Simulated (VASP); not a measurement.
TiTe2, 3 atoms in the cell. Symmetry: R-3m, No. 166, trigonal system. The conventional cell has a = 3.775 Å, b = 3.775 Å, c = 20.606 Å, α = 90.00°, β = 90.00°, γ = 120.00°. Ti (site symmetry -3m) has 6 Te at 2.77 Å within 3.6 Å. Within 3.6 Å of Te (site symmetry 3m) lie 3 Ti at 2.77 Å. 

* Program: VASP 6.6.1
* Task: single point
* Functional: PBEsol
* Potentials or basis: VASP PAW PBE potentials, release 64 (Ti_sv, Te)
* Cutoff: 500 eV
* k mesh: 8 × 8 × 1
* Occupations: fermi-dirac, width 0.02 eV
* Spin: no spin polarisation
* Dipole correction: no
* Further INCAR settings: ALGO = Normal; EDIFF = 1e-06; NBANDS = 19; ISYM = 0

Potentials or basis: VASP PAW PBE potentials, release 64 (Ti_sv, Te).

Command:

```bash
$ cat potpaw_PBE.64/Ti_sv/POTCAR potpaw_PBE.64/Te/POTCAR > POTCAR
$ mpirun -np 1 vasp_std > vasp.out
```

Hardware: 1 thread of Intel Xeon 8481C, with other jobs on the host.

Estimate the wall time of this run.

Wall time 3 min on 1 thread of Intel Xeon 8481C, on a shared host, peak memory 0.39 GiB. Counts: scf iterations 16, k points 34.
